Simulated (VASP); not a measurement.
Input of a VASP 6.6.1 run:

Contents of INCAR:

```
SYSTEM = Zn3Se2S
PREC = Accurate
ENCUT = 520
EDIFF = 1E-6
ISMEAR = 0
SIGMA = 0.1
LREAL = .FALSE.
LASPH = .TRUE.
NELM = 60
ALGO = Normal
ISIF = 2
LWAVE = .FALSE.
LCHARG = .TRUE.
GGA = PE
LELF = .TRUE.
LVHAR = .TRUE.
NBANDS = 66
```

File KPOINTS:

```
regular mesh
0
G
  2 2 2
  0 0 0
```

File POSCAR:

```
Zn3Se2S
1.0
    0.0002188535     -0.0011630413     -6.5196584355
   -0.0012087892      6.8904377181      0.0012918819
    5.9665789121     -3.4463662125     -0.0008790185
Zn Se S
6 4 2
Direct
    0.5003823904      0.5129494074      0.6788420357
    0.4832933292      0.1562629090      0.0001022697
    0.5005394113      0.8341606595      0.3213120036
    0.0003720830      0.1657855613      0.6786302296
    0.9834105333      0.8435899322     -0.0001234614
    0.0003859492      0.4871400653      0.3212010584
    0.1203832151      0.5025162662      0.6699772347
    0.1205020201      0.8324299978      0.3297948706
    0.6204014253      0.1676208451      0.6702161307
    0.6204249024      0.4975610598      0.3300454962
    0.1199087346      0.1615869232     -0.0000959172
    0.6199960060      0.8383963733      0.0000980493
```

Potentials or basis: VASP PAW PBE potentials, release 64 (Zn, Se, S).

Launch:

```console
$ cat potpaw_PBE.64/Zn/POTCAR potpaw_PBE.64/Se/POTCAR potpaw_PBE.64/S/POTCAR > POTCAR
$ mpirun -np 1 vasp_std > vasp.out
```

(1) What does it give for the band gap on the k mesh?

(2) What does it give for the largest force?

Results:

(1) 1.48 eV.

(2) 0.014 eV/Å.

Caveat: the k points lie up to 0.53 Å⁻¹ apart.

The PBE single point behind this (12 atoms in its input) took 3.9 min (wall time) on one MPI rank of Intel Xeon Platinum 8259CL (Skylake/Cascade Lake). The host was shared, so the time is rough.
